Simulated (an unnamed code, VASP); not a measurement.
Two plane-wave programs on Cu

```
CELL_PARAMETERS angstrom
10.70070 0.00000 0.00000
0.00000 2.08554 0.00000
-4.25024 0.00000 21.74316
ATOMIC_POSITIONS crystal
Cu 0.50000 0.50000 0.50000
```

Change from the starting cell: strain -0.0750 x Voigt [1, 1, 0, 0, 0, 0], atoms carried along.

Alike in both runs: task single point; functional PBEsol; dispersion D3(BJ); k mesh 6 × 26 × 4; occupations gaussian, width 0.15 eV; no spin polarisation.

```csv
,VASP,unnamed code
version,VASP 6.6.1,unnamed code
potentials or method,"VASP PAW PBE potentials, release 64 (Cu)","scalar-relativistic, plane waves, PAW"
plane-wave cutoff (eV),520,420
valence electrons in the cell,11,19
```

VASP gave:

| Item | Value |
| --- | --- |
| gap on the k mesh at the Fermi level (eV) | none |
| pressure (GPa) | 0.4 |
| traceless stress, the component that is largest in VASP (GPa) | 0.78 |

Estimate the unnamed code's values.

gap on the k mesh at the Fermi level (eV): none; pressure (GPa): 0.4; traceless stress, the component that is largest in VASP (GPa): 0.76.

VASP's potentials were made for PBE, not for PBEsol. A gap of «none» marks a metal or a gap that the smearing closes. VASP's potentials hold 11 valence electrons a cell and the unnamed code's 19, so a difference there can come from the potentials and not from the codes. The unnamed code's warnings: xc potential rough in thin density.

How long it took:

|  | VASP | unnamed code |
| --- | --- | --- |
| wall time | not given | 48 s |
| run on | 1 core | 1 thread |
| processor | Intel Xeon Platinum 8259CL (Skylake/Cascade Lake) | Intel Xeon 6975P-C (Granite Rapids) |
| launch command | `mpirun -np 1 vasp_std > vasp.out` | `dft run input.yaml --threads 1 --pin off --max-ram 2560MiB --backend cpu --events-out ev --progress --plain --runs-dir out` |

Each run was timed once on a shared host, so it is rough. A time includes anything else that the run computed. The unnamed code was a development build. These times show the scale of the cost.
